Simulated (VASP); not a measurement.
# AgI (F-43m) in VASP: further runs, part 2 of 2

VASP 6.6.1.

## Step 3: Single point, LDA

This run uses another cell than the first one, of 33.90 Å³/atom.

Input file INCAR:

```
ALGO = Normal
EDIFF = 1E-6
ENCUT = 500
GGA = CA
GGA_COMPAT = F
ISIF = 2
ISMEAR = -1
LASPH = T
LCHARG = F
LREAL = F
LWAVE = F
NBANDS = 16
NELM = 120
PREC = Accurate
SIGMA = 0.05
```

Input file KPOINTS:

```
k-points
0
Gamma
  7 7 7
```

Input file POSCAR:

```
AgI
1.0
    0.0000000000      3.2365000000      3.2365000000
    3.2365000000      0.0000000000      3.2365000000
    3.2365000000      3.2365000000      0.0000000000
I Ag
1 1
Direct
    0.7500000000      0.7500000000      0.7500000000
    0.0000000000      0.0000000000      0.0000000000
```

Potentials or basis: VASP PAW LDA potentials, release 64 (I, Ag).

Command:

```bash
> cat potpaw_LDA.64/I/POTCAR potpaw_LDA.64/Ag/POTCAR > POTCAR
> mpirun -np 1 vasp_std > vasp.out
```

It took 32 s on 1 thread of Intel Xeon 8259CL, shared host; peak memory 0.18 GiB.

The run converged. Its results:

```
Free energy            : -6.0973 eV
Pressure               : -2.1 GPa
Band gap on the k mesh : 1.09 eV
```

Levels at points of the mesh, in eV from the valence-band top:
| k point | band 7 | band 8 | band 9 | band 10 | band 11 | band 12 |
| --- | --- | --- | --- | --- | --- | --- |
| (0.00, 0.00, 0.00) | 0.00 | 0.00 | 0.00 | 1.09 | 5.61 | 5.61 |

Caveat: spin-orbit coupling is left out, which moves the levels of the heavy elements.

## Step 4: Single point, LDA

This run uses another cell than the first one, of 35.26 Å³/atom.

Input file INCAR:

```
PREC     = Accurate       # precision mode
ENCUT    = 500            # plane-wave cutoff, eV
EDIFF    = 1E-6           # SCF threshold, eV
ISMEAR   = -1             # smearing method
SIGMA    = 0.05           # smearing width, eV
LREAL    = F              # projectors in reciprocal space
LASPH    = T              # aspherical terms in the spheres
NELM     = 120            # most SCF steps
ALGO     = Normal         # electronic algorithm
ISIF     = 2              # what is computed and relaxed
LWAVE    = F              # write WAVECAR
LCHARG   = F              # write CHGCAR
GGA      = CA             # functional
NBANDS   = 16             # bands
GGA_COMPAT= F
```

Input file KPOINTS:

```
Automatic mesh
0
Gamma
  7 7 7
```

Input file POSCAR:

```
AgI
1.0
    0.0000000000      3.2790904105      3.2790904105
    3.2790904105      0.0000000000      3.2790904105
    3.2790904105      3.2790904105      0.0000000000
I Ag
1 1
Direct
    0.7500000000      0.7500000000      0.7500000000
    0.0000000000      0.0000000000      0.0000000000
```

Potentials or basis: VASP PAW LDA potentials, release 64 (I, Ag).

Command:

```bash
> cat potpaw_LDA.64/I/POTCAR potpaw_LDA.64/Ag/POTCAR > POTCAR
> mpirun -np 1 vasp_std > vasp.out
```

OUTCAR:

```text
PREC = Accurate
   ENCUT = 500
   EDIFF = 1E-6
   ISMEAR = -1
   LREAL = F
   LASPH = T
   NELM = 120
   ISIF = 2
   GGA = CA

 ion  position               nearest neighbor table
   1  0.750  0.750  0.750-   2 2.84   2 2.84   2 2.84   2 2.84
   2  0.000  0.000  0.000-   1 2.84   1 2.84   1 2.84   1 2.84

  LATTYP: Found a face centered cubic cell.
 ALAT       =     6.5581808210

  Lattice vectors:

[... 557 lines left out ...]
     15      13.1382      0.00000
     16      14.7687      0.00000

------------------------ aborting loop because EDIFF is reached ----------------------------------------

  FORCE on cell =-STRESS in cart. coord.  units (eV):
  Direction    XX          YY          ZZ          XY          YZ          ZX
  --------------------------------------------------------------------------------------
  -------------------------------------------------------------------------------------
  Total       -1.3650593     -1.3650593     -1.3650593      0.0000000     -0.0000000      0.0000000
  in kB      -31.0150108    -31.0150108    -31.0150108      0.0000000     -0.0000000      0.0000000
  external PRESSURE =     -31.0150108 kB  Pullay stress =       0.0000000 kB

 VOLUME and BASIS-vectors are now :
 -----------------------------------------------------------------------------
  energy-cutoff  :      500.00
  volume of cell :       70.52
      direct lattice vectors                 reciprocal lattice vectors
     0.000000000  3.279090410  3.279090410    -0.152481310  0.152481310  0.152481310
     3.279090410  0.000000000  3.279090410     0.152481310 -0.152481310  0.152481310
     3.279090410  3.279090410  0.000000000     0.152481310  0.152481310 -0.152481310

 POSITION                                       TOTAL-FORCE (eV/Angst)
 -----------------------------------------------------------------------------------
      4.91864      4.91864      4.91864        -0.000000     -0.000000     -0.000000
      0.00000      0.00000      0.00000         0.000000      0.000000      0.000000
 -----------------------------------------------------------------------------------
    total drift:                                0.000000      0.000000      0.000000

  FREE ENERGIE OF THE ION-ELECTRON SYSTEM (eV)
  ---------------------------------------------------
  free  energy   TOTEN  =        -6.0534127226 eV

  energy  without entropy=       -6.0534124449  energy(sigma->0) =       -6.05341258
```

OSZICAR:

```text
N       E                     dE             d eps       ncg     rms          rms(c)
DAV:   1     0.838866306736E+02    0.83887E+02   -0.74712E+03   656   0.906E+02
DAV:   2    -0.309500853416E+01   -0.86982E+02   -0.81475E+02   760   0.187E+02
DAV:   3    -0.610676576781E+01   -0.30118E+01   -0.30039E+01   760   0.360E+01
DAV:   4    -0.615472531483E+01   -0.47960E-01   -0.47957E-01  1008   0.430E+00
DAV:   5    -0.615483933135E+01   -0.11402E-03   -0.11402E-03   808   0.204E-01    0.498E+00
DAV:   6    -0.606000978714E+01    0.94830E-01   -0.27652E-01   736   0.712E+00    0.373E+00
DAV:   7    -0.605540504014E+01    0.46047E-02   -0.30345E-02   720   0.112E+00    0.166E+00
DAV:   8    -0.605344968310E+01    0.19554E-02   -0.16020E-03   848   0.334E-01    0.180E-01
DAV:   9    -0.605340377245E+01    0.45911E-04   -0.18773E-04   816   0.177E-01    0.397E-02
DAV:  10    -0.605341007129E+01   -0.62988E-05   -0.12690E-05   832   0.284E-02    0.174E-02
DAV:  11    -0.605341275402E+01   -0.26827E-05   -0.18359E-06   768   0.878E-03    0.184E-03
DAV:  12    -0.605341272255E+01    0.31466E-07   -0.22913E-07   448   0.469E-03
   1 F= -.60534127E+01 E0= -.60534126E+01  d E =-.277680E-06
```

Wall time 32 s (1 thread of Intel Xeon 8259CL, shared host); peak memory 0.18 GiB.

What came out:

```yaml
Free_energy: -6.0534 eV
Pressure: -3.1 GPa
Band_gap_on_the_k_mesh: 1.09 eV
```

Levels at points of the mesh, in eV from the valence-band top:
| k point | band 7 | band 8 | band 9 | band 10 | band 11 | band 12 |
| --- | --- | --- | --- | --- | --- | --- |
| (0.00, 0.00, 0.00) | 0.00 | 0.00 | 0.00 | 1.09 | 5.68 | 5.68 |

Caveat: the cell stands under tension; spin-orbit coupling is left out, which moves the levels of the heavy elements. A hybrid or GW would open this gap; LDA tends to underestimate it.

## Step 5: The runs side by side

| level | potentials or basis | cell | gap on the mesh (eV) | pressure (GPa) |
| --- | --- | --- | --- | --- |
| PBEsol | VASP PAW PBE potentials, release 64 (I, Ag) | a = 4.562 Å, angles 60.0°, 2 atoms | 1.20 | 0.0 |
| LDA | VASP PAW LDA potentials, release 64 (I, Ag) | a = 4.577 Å, angles 60.0°, 2 atoms | 1.09 | -2.1 |
| LDA | VASP PAW LDA potentials, release 64 (I, Ag) | a = 4.637 Å, angles 60.0°, 2 atoms | 1.09 | -3.1 |

Alike in all rows: task single point; no spin polarisation; k mesh 7 × 7 × 7; cutoff (eV) 500; smearing fermi-dirac 0.05 eV.

Caveats: spin-orbit coupling is left out, which moves the levels of the heavy elements; the PAW data sets were made with another functional, which shifts forces and pressure a little (at least some runs); the cell stands under tension (at least some runs).

Total energies depend on the potentials used, so only differences within one code and one set of settings carry meaning.
